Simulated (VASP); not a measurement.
AlN, 4 atoms in the cell. Symmetry: P6_3mc, No. 186, hexagonal system. Conventional cell: a = 3.107 Å, b = 3.107 Å, c = 4.979 Å, α = 90.00°, β = 90.00°, γ = 120.00°. Al (site symmetry 3m) has 4 N at 1.89 to 1.90 Å within 2.5 Å. N (site symmetry 3m) has 4 Al at 1.89 to 1.90 Å within 2.5 Å. 

- Program: VASP 6.6.1
- Task: G0W0 quasiparticle levels
- Functional: PBE
- Potentials or basis: VASP PAW PBE potentials, release 64 (Al_GW, N_GW)
- Cutoff: 500 eV
- k mesh: 3 × 3 × 2
- Occupations: gaussian, width 0.01 eV
- Spin: no spin polarisation
- Dipole correction: no
- GW scheme: G0W0
- GW iterations: 1
- Cutoff of the response function: 60
- Frequency points: 48
- Empty bands: 109
- Further INCAR settings: ALGO = EVGW0; EDIFF = 1e-08; NBANDS = 117

Potentials or basis: VASP PAW PBE potentials, release 64 (Al_GW, N_GW).

The run is started by

```sh
$ cat potpaw_PBE.64/Al_GW/POTCAR potpaw_PBE.64/N_GW/POTCAR > POTCAR
$ cp INCAR.step1 INCAR
$ mpirun -np 1 vasp_std > vasp.out
$ cp INCAR.step2 INCAR
$ mpirun -np 1 vasp_std > vasp.out
$ cp INCAR.step3 INCAR
$ mpirun -np 1 vasp_std > vasp.out
```

Hardware: 1 thread of Intel Xeon 8259CL, with other jobs on the host.

Question: Estimate the wall time of this run.

Answer: It took 100 s on 1 thread of Intel Xeon 8259CL (shared host), peak memory 0.37 GiB. Counts: k points 6.
